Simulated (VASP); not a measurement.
# B18N18O (a cell with a defect) in VASP: notebook, part 2 of 2

VASP 6.6.1. The steps go on from the part before.

## 4. Single point, PBE

Input file INCAR:

```
SYSTEM = B18N18O
PREC = Accurate
ENCUT = 520
EDIFF = 1E-6
ISMEAR = -1
SIGMA = 0.01
LREAL = Auto
LASPH = .True.
NELM = 120
ALGO = Normal
ISIF = 2
LWAVE = .False.
LCHARG = .False.
GGA = PE
NBANDS = 99
GGA_COMPAT = .False.
```

Input file KPOINTS:

```
Automatic mesh
0
Gamma
  1 1 1
  0 0 0
```

Input file POSCAR:

```
B18N18O
1.0
    7.4650312800      0.0000000000      0.0000000000
   -3.7325156400      6.4649067300      0.0000000000
    0.0000000000      0.0000000000      6.4954828800
B N O
18 18 1
Direct
    0.1066928184      0.2180925999      0.2363962891
    0.2207645277      0.1053895387      0.7552867176
    0.1065198421      0.5509912104      0.2372870548
    0.2098259784      0.4350125609      0.7775736955
    0.1065333518      0.8845912677      0.2469075817
    0.2184290810      0.7727244565      0.7782733992
    0.4399684953      0.2180803570      0.2283538627
    0.5523558856      0.1066147441      0.7639022770
    0.4401823217      0.5509431573      0.2239970536
    0.5548037790      0.4363482910      0.7132349635
    0.4401327794      0.8846057871      0.2372845362
    0.5561374389      0.7813241882      0.7776055802
    0.7732470729      0.2178778235      0.2401278781
    0.8856436987      0.1055059582      0.7615005173
    0.7730439550      0.5511568010      0.2283651157
    0.8845398715      0.4387946126      0.7638931983
    0.7730328038      0.8844328273      0.2363981029
    0.8857636238      0.7703870399      0.7553040314
    0.1081490090      0.2163294161      0.7607513193
    0.2179043946      0.1070940669      0.2412564146
    0.1062823951      0.5499401924      0.7849740977
    0.2170085489      0.4398860058      0.2224916680
    0.1081980814      0.8829560527      0.7625380755
    0.2179064977      0.7732174398      0.2474384346
    0.4406633876      0.2129867254      0.7457920117
    0.5509999676      0.1069237224      0.2394354012
    0.4375665897      0.5535862925      0.7687245688
    0.5513245221      0.4398009079      0.2060096964
    0.4412128600      0.8848729584      0.7849935475
    0.5512395764      0.7741165856      0.2224865207
    0.7750769158      0.2160746842      0.7605945432
    0.8844720793      0.1066534983      0.2443880868
    0.7781667071      0.5504880434      0.7458074659
    0.8842006144      0.4401233987      0.2394503542
    0.7748212196      0.8830011435      0.7607845246
    0.8840295935      0.7732197734      0.2412682495
    0.4785457602      0.5126341596      0.5478753352
```

Command:

```
$ cat potpaw_PBE.64/B/POTCAR potpaw_PBE.64/N/POTCAR potpaw_PBE.64/O/POTCAR > POTCAR
$ mpirun -np 1 vasp_gam > vasp.out
```

Run time: 83 s. Hardware: 1 thread of Intel Xeon 8481C, shared host; peak memory 0.36 GiB.

It converged, with:

- Free energy: -316.6312 eV
- Pressure: 11.3 GPa
- Largest force: 0.270 eV/Å
- Band gap on the k mesh: 3.43 eV

Forces in eV/Å, atoms in the order of the input:
```
B   -0.005  0.000  0.001
B   -0.010 -0.002  0.003
B   -0.002  0.000 -0.002
B   -0.002  0.003  0.023
B   -0.002  0.002  0.000
B    0.007 -0.005  0.001
B    0.003 -0.002 -0.006
B    0.013 -0.001 -0.003
B   -0.006  0.003  0.009
B    0.083 -0.049  0.090
B    0.000  0.003 -0.003
B   -0.004  0.001  0.023
B   -0.004  0.000  0.003
B    0.003  0.000 -0.001
B    0.003 -0.004 -0.007
B    0.008 -0.009 -0.002
B   -0.005  0.003  0.001
B   -0.001  0.008  0.002
N    0.005 -0.002 -0.007
N    0.001 -0.001 -0.001
N    0.003  0.005 -0.004
N    0.001 -0.002 -0.002
N   -0.008  0.004  0.004
N    0.000  0.000  0.005
N    0.001  0.007 -0.002
N    0.001  0.002  0.001
N   -0.066  0.037  0.147
N    0.001 -0.001  0.008
N   -0.004 -0.006 -0.004
N    0.001  0.000 -0.002
N   -0.003  0.002  0.000
N    0.005 -0.002  0.000
N   -0.006 -0.005 -0.002
N   -0.001 -0.001  0.001
N    0.005 -0.004 -0.007
N    0.002  0.000 -0.001
O   -0.017  0.013 -0.269
```

Stress tensor (GPa, compression positive):
```
12.56 -0.03  0.09
-0.03 12.54 -0.05
 0.09 -0.05  8.74
```

Levels at points of the mesh, in eV from the valence-band top:
| k point | band 71 | band 72 | band 73 | band 74 | band 75 | band 76 | band 77 | band 78 | band 79 | band 80 |
| --- | --- | --- | --- | --- | --- | --- | --- | --- | --- | --- |
| (0.00, 0.00, 0.00) | -1.05 | -0.33 | -0.28 | -0.14 | 0.00 | 3.43 | 4.69 | 4.86 | 4.98 | 5.46 |

Caveat: the k points lie up to 0.97 Å⁻¹ apart.

## 5. Single point, PBE

Input file INCAR:

```
ALGO = Normal
EDIFF = 1E-6
ENCUT = 520
GGA = PE
GGA_COMPAT = False
ISIF = 2
ISMEAR = -1
LASPH = True
LCHARG = False
LREAL = Auto
LWAVE = False
NBANDS = 99
NELM = 120
PREC = Accurate
SIGMA = 0.01
```

Input file KPOINTS:

```
k-points
0
Gamma
  1 1 1
```

Input file POSCAR:

```
B18N18O
1.0
    7.4650312800      0.0000000000      0.0000000000
   -3.7325156400      6.4649067300      0.0000000000
    0.0000000000      0.0000000000      6.4954828800
B N O
18 18 1
Direct
    0.1034850809      0.2194603974      0.2440496002
    0.2176479089      0.1063096544      0.7630827594
    0.1058348691      0.5521264496      0.2212545282
    0.2177973153      0.4397987657      0.7527113981
    0.1144265350      0.8898214994      0.2218474017
    0.2178221618      0.7734001756      0.7622032251
    0.4386000797      0.2193583077      0.2381433419
    0.5510794337      0.1065161539      0.7592473248
    0.4384943035      0.5544683241      0.2440945545
    0.5512891059      0.4399500440      0.7630364195
    0.4396891191      0.8860956916      0.2356553051
    0.5512853770      0.7732558579      0.7712940042
    0.7718620953      0.2182671860      0.2356331359
    0.8843430141      0.1063122840      0.7713227935
    0.7681356585      0.5435317394      0.2218852742
    0.8841987703      0.4397761822      0.7621812098
    0.7694083514      0.8885461523      0.2861106763
    0.8841535806      0.7734419395      0.7755685132
    0.1064145091      0.2173032124      0.7583981193
    0.2161009689      0.1085124704      0.2387991822
    0.1064211460      0.5511787175      0.7520270764
    0.2160793120      0.4418786101      0.2368054890
    0.1073204777      0.8845092805      0.7769967365
    0.2179593068      0.7748985731      0.2145985180
    0.4398477762      0.2177486944      0.7549257062
    0.5491604451      0.1087992495      0.2390538207
    0.4402965855      0.5511869156      0.7583670207
    0.5494474521      0.4418568000      0.2388616872
    0.4401338222      0.8842823630      0.7600312542
    0.5460652010      0.7743811642      0.2535555909
    0.7733152826      0.2174634622      0.7600523458
    0.8835712277      0.1118877704      0.2535183343
    0.7730887396      0.5502797099      0.7769048265
    0.8830588152      0.4400015528      0.2145754251
    0.7730015887      0.8845959020      0.7936735567
    0.8867082105      0.7712579946      0.2306293508
    0.8456860862      0.8122790041      0.4516221587
```

Command:

```
$ cat potpaw_PBE.64/B/POTCAR potpaw_PBE.64/N/POTCAR potpaw_PBE.64/O/POTCAR > POTCAR
$ mpirun -np 1 vasp_gam > vasp.out
```

Wall time 80 s (1 thread of Intel Xeon 8481C, shared host); peak memory 0.35 GiB.

It converged, with:

```yaml
Free_energy: -316.6314 eV
Pressure: 11.3 GPa
Largest_force: 0.246 eV/Å
Band_gap_on_the_k_mesh: 3.43 eV
```

Forces in eV/Å, atoms in the order of the input:
```
B    0.008 -0.002  0.002
B   -0.003 -0.004  0.000
B   -0.004  0.003 -0.006
B    0.000  0.000 -0.003
B   -0.004  0.002 -0.013
B   -0.005  0.000  0.000
B   -0.006  0.001  0.001
B    0.001  0.001  0.000
B    0.006 -0.005  0.002
B    0.002  0.003  0.001
B    0.000  0.006  0.000
B   -0.003 -0.003  0.002
B   -0.004 -0.001  0.000
B    0.002  0.005  0.001
B   -0.003  0.001 -0.014
B   -0.002  0.003  0.000
B   -0.059  0.035 -0.080
B    0.000  0.000 -0.011
N    0.000  0.000  0.001
N   -0.007 -0.001  0.000
N    0.002 -0.001  0.000
N    0.000 -0.001 -0.002
N    0.001  0.003  0.002
N    0.000 -0.004  0.002
N    0.001  0.000  0.000
N    0.003 -0.003 -0.001
N    0.000  0.000  0.002
N   -0.002  0.006  0.000
N    0.001  0.001  0.001
N    0.007  0.003  0.003
N    0.000  0.000  0.000
N    0.001 -0.008  0.002
N   -0.001 -0.002  0.002
N    0.004  0.000  0.003
N    0.004 -0.001 -0.007
N    0.041 -0.026 -0.131
O    0.018 -0.011  0.245
```

Stress tensor (GPa, compression positive):
```
12.57 -0.03  0.10
-0.03 12.53 -0.06
 0.10 -0.06  8.72
```

Levels at points of the mesh, in eV from the valence-band top:
| k point | band 73 | band 74 | band 75 | band 76 | band 77 | band 78 |
| --- | --- | --- | --- | --- | --- | --- |
| (0.00, 0.00, 0.00) | -0.28 | -0.14 | 0.00 | 3.43 | 4.69 | 4.86 |

Caveat: the k points lie up to 0.97 Å⁻¹ apart.

## 6. Single point, PBE

Input file INCAR:

```
PREC = Accurate
ENCUT = 520
EDIFF = 1E-6
ISMEAR = -1
SIGMA = 0.01
LREAL = Auto
LASPH = True
NELM = 120
ALGO = Normal
ISIF = 2
LWAVE = False
LCHARG = False
GGA = PE
NELECT = 152.0
NBANDS = 99
GGA_COMPAT = False
```

Input file KPOINTS:

```
Automatic mesh
0
Gamma
  1 1 1
```

Input file POSCAR:

```
B18N18O
1.0
    7.4650312809      0.0000000000      0.0000000000
   -3.7325156404      6.4649067293      0.0000000000
    0.0000000000      0.0000000000      6.4954828800
B N O
18 18 1
Direct
    0.1302215620      0.2335040151      0.2544933460
    0.2148077331      0.1082419251      0.7480248481
    0.1302226167      0.5615356415      0.2544974439
    0.2145736532      0.4395932646      0.8085976155
    0.1279503435      0.8963795718      0.2400950790
    0.2148115024      0.7711770497      0.7480235434
    0.4632554922      0.2319105790      0.2321902872
    0.5433229729      0.1039458587      0.7185570551
    0.4726094190      0.5687081359      0.3133662962
    0.5378165807      0.4552387441      0.7248543056
    0.4632550129      0.8961505150      0.2321613692
    0.5378085250      0.7470910038      0.7246911087
    0.7953721374      0.2300932418      0.2273808703
    0.8771371547      0.1023511294      0.7586872698
    0.7934058000      0.5610400416      0.2329877807
    0.8771302666      0.4393851813      0.7587292507
    0.7934114149      0.8971818241      0.2329411621
    0.8815260235      0.7730707716      0.7599253473
    0.1008226784      0.2155763703      0.7782475746
    0.2391922278      0.1188197605      0.2436439234
    0.1008170991      0.5498718325      0.7783404051
    0.2377492960      0.4512798891      0.2839328400
    0.1057130999      0.8851644717      0.7542231876
    0.2391928717      0.7851861748      0.2436072312
    0.4337301265      0.2204092755      0.7136829051
    0.5729755582      0.1188904759      0.2164455253
    0.4284487097      0.5465301886      0.8501069053
    0.5745976027      0.4492687091      0.2368604886
    0.4337176798      0.8779016403      0.7135808849
    0.5746014026      0.7901334474      0.2368603652
    0.7668738147      0.2157398258      0.7412177040
    0.9074068649      0.1206553153      0.2334047399
    0.7694788305      0.5519075127      0.7555093101
    0.9074007307      0.4515647853      0.2334696459
    0.7694918240      0.8821891484      0.7554223290
    0.9054376852      0.7851242496      0.2386428838
    0.5278146570      0.5962636365      0.5354088303
```

Potentials or basis: VASP PAW PBE potentials, release 64 (B, N, O).

Command:

```
$ cat potpaw_PBE.64/B/POTCAR potpaw_PBE.64/N/POTCAR potpaw_PBE.64/O/POTCAR > POTCAR
$ mpirun -np 1 vasp_gam > vasp.out
```

It took 71 s on 1 thread of Intel Xeon 8481C, shared host; peak memory 0.36 GiB.

It converged, with:

- Free energy: -308.1291 eV
- Largest force: 0.040 eV/Å

Forces on the atoms (eV/Å):
```
B    0.008 -0.015  0.002
B   -0.008  0.004 -0.006
B   -0.008  0.013  0.002
B   -0.016 -0.006  0.005
B   -0.008 -0.004 -0.004
B   -0.002 -0.008 -0.006
B   -0.008 -0.004 -0.003
B    0.008  0.006 -0.003
B   -0.007 -0.007 -0.039
B    0.002 -0.011  0.004
B   -0.006 -0.006 -0.001
B   -0.012  0.016  0.004
B   -0.006 -0.005 -0.002
B   -0.010  0.006 -0.001
B   -0.006  0.011 -0.006
B   -0.001 -0.006  0.002
B    0.006 -0.011 -0.003
B    0.004  0.002  0.004
N    0.004  0.000  0.010
N    0.003  0.007  0.001
N    0.003  0.000  0.006
N    0.009  0.007  0.001
N   -0.002 -0.002  0.005
N    0.008 -0.001  0.003
N    0.003  0.009 -0.004
N    0.005  0.002 -0.006
N    0.011  0.002  0.025
N   -0.002 -0.001 -0.001
N    0.011 -0.004 -0.003
N   -0.002 -0.001 -0.002
N    0.002  0.001 -0.010
N    0.001  0.006  0.000
N    0.004 -0.004  0.000
N    0.007 -0.002  0.000
N   -0.001  0.003  0.003
N    0.002  0.001  0.001
O    0.003  0.004  0.020
```

Levels at points of the mesh, in eV from the Fermi level:
| k point | band 74 | band 75 | band 76 | band 77 | band 78 | band 79 |
| --- | --- | --- | --- | --- | --- | --- |
| (0.00, 0.00, 0.00) | -1.31 | -1.02 | -0.26 | 3.34 | 3.56 | 4.06 |

Caveat: the k points lie up to 0.97 Å⁻¹ apart, too coarse for converged energies, forces and pressures; the cell carries a net charge on a neutralising background, which shifts energy and pressure; the cell is charged against a uniform background, so pressure and absolute levels hang on convention.

## 7. The runs side by side

| cell | gap on the mesh (eV) | pressure (GPa) | largest force (eV/Å) |
| --- | --- | --- | --- |
| as given, atomic positions A | 3.42 | 11.3 | 0.24 |
| as given, atomic positions B | 3.43 | 11.3 | 0.27 |
| as given, atomic positions C | 3.43 | 11.3 | 0.25 |

Alike in all rows: task single point; level PBE; potentials or basis VASP PAW PBE potentials, release 64 (B, N, O); no spin polarisation; k mesh 1 × 1 × 1; cutoff (eV) 520; smearing fermi-dirac 0.01 eV.

Caveats: all runs use coarse meshes.

Absolute energies hang on the potentials; compare differences alone.
